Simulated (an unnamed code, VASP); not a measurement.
GaSb3 in VASP and in the unnamed code

```
Sb Ga
1.0
     0.00000    3.80752    3.58137
     3.80752    0.00000    3.58137
     3.80752    3.80752    0.00000
Sb Ga
3 1
Direct
  0.50000 0.50000 0.50000
  0.75000 0.75000 0.75000
  0.25000 0.25000 0.25000
  0.00000 0.00000 0.00000
```

Change from the starting cell: strain_z_fixed_volume = -0.04.

Alike in both runs: functional PBEsol; k mesh 6 × 6 × 6; occupations fermi-dirac, width 0.05 eV; no spin polarisation.

|  | VASP | unnamed code |
| --- | --- | --- |
| version | VASP 6.6.1 | unnamed code |
| potentials or method | VASP PAW PBE potentials, release 64 (Sb, Ga_d), cutoff 500 eV | all-electron LAPW, scalar-relativistic |
| task | single point | band structure |

|  | VASP | unnamed code | unnamed code less VASP |
| --- | --- | --- | --- |
| gap on the k mesh at the Fermi level (eV) | none | none | - |
| pressure (GPa) | -3.3 | -3.3 | +0.04 |

VASP's potentials were made for PBE, not for PBEsol. A gap of «none» marks a metal or a gap that the smearing closes. The unnamed code ran all-electron here, and VASP with PAW potentials.

Spin-orbit coupling is off throughout.

How long it took:

|  | VASP | unnamed code |
| --- | --- | --- |
| wall time | not given | 20 s |
| run on | 1 core | 2 threads |
| processor | Intel Xeon 8259CL | Arm Neoverse V2 |
| launch command | `mpirun -np 1 vasp_std > vasp.out` | `dft run input.yaml --threads 2 --pin off --max-ram 8192MiB --backend cpu --events-out ev --progress --plain --runs-dir out` |

Each run was timed once on a shared host, so it is rough. A time includes anything else that the run computed. The unnamed code was a development build.
